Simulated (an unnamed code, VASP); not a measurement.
# One calculation of SnSe, two programs

```
Sn Se
1.0
     4.40610    0.00000    0.00000
     0.00000    4.40610    0.00000
     0.00000    0.00000   10.39641
Sn Se
2 2
Cartesian
  2.2031 0.0000 3.8698
  0.0000 2.2031 6.5266
  2.2031 0.0000 6.4046
  0.0000 2.2031 3.9918
```

Alike in both runs: task single point; functional LDA; k mesh 8 × 8 × 4; occupations gaussian, width 0.05 eV; no spin polarisation.

|  | VASP | unnamed code |
| --- | --- | --- |
| version | VASP 6.6.1 | unnamed code |
| potentials or method | VASP PAW LDA potentials, release 64 (Sn_d, Se) | scalar-relativistic, plane waves, PAW |
| plane-wave cutoff (eV) | 520 | 420 |
| valence electrons in the cell | 40 | 60 |

|  | VASP | unnamed code | unnamed code less VASP |
| --- | --- | --- | --- |
| gap on the k mesh at the Fermi level (eV) | 1.06 | 1.07 | +0.013 |
| least direct gap on the mesh (eV) | 1.06 | 1.07 | +0.013 |
| rms of the force components (eV/Å) | 0.445 | 0.426 | -0.0182 |

LDA's correlation is that of Perdew and Zunger in VASP and of Perdew and Wang (1992) in the unnamed code. Atom by atom the forces differ by 0.019 eV/Å (rms over components). VASP's potentials hold 40 valence electrons a cell and the unnamed code's 60, so a difference there can come from the potentials and not from the codes.

Time and hardware:

- unnamed code: 9.1 s of wall time on 1 thread (processor not recorded), started by `dft run input.yaml --threads 1 --pin off --max-ram 1228MiB --backend cpu --events-out ev --progress --plain --runs-dir out`.

Each run was timed once on a host shared with other jobs, which can slow it. A time includes anything else that the run computed. The unnamed code was a development build. These times show the scale of the cost.
